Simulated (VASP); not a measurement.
Input of a VASP 6.6.1 run:

The input INCAR:

```
SYSTEM = P
PREC = Accurate
ENCUT = 500
EDIFF = 1E-6
ISMEAR = 0
SIGMA = 0.1
LREAL = .False.
LASPH = .True.
NELM = 120
ALGO = Normal
ISIF = 2
LWAVE = .False.
LCHARG = .True.
GGA = PE
LELF = .True.
LVHAR = .True.
NBANDS = 30
GGA_COMPAT = .False.
```

Contents of KPOINTS:

```
Automatic mesh
0
Gamma
  8 8 8
  0 0 0
```

Contents of POSCAR:

```
P
1.0
   -3.2580928810      3.2580928810      3.2580928810
    3.2580928810     -3.2580928810      3.2580928810
    3.2580928810      3.2580928810     -3.2580928810
P
8
Direct
    0.2500000000      0.2500000000      0.2500000000
    0.5000000000      0.0000000000      0.2500000000
    0.0000000000      0.2500000000      0.5000000000
    0.2500000000      0.5000000000      0.0000000000
    0.7500000000      0.7500000000      0.7500000000
    0.5000000000      0.0000000000      0.7500000000
    0.0000000000      0.7500000000      0.5000000000
    0.7500000000      0.5000000000      0.0000000000
```

Potentials or basis: VASP PAW PBE potentials, release 64 (P).

The run is started by

```console
$ cat potpaw_PBE.64/P/POTCAR > POTCAR
$ mpirun -np 1 vasp_std > vasp.out
```

Question: Predict the band gap on the k mesh.

Answer: Zero (bands 20 and 21 overlap by 1.88 eV).

Question: Estimate the pressure.

Answer: -0.2 GPa.

Cost: the PBE single point behind this (8 atoms in its input) took 1.9 min (wall time) on one MPI rank of Intel Xeon (Emerald Rapids). The host was shared with other jobs, which can slow a run.
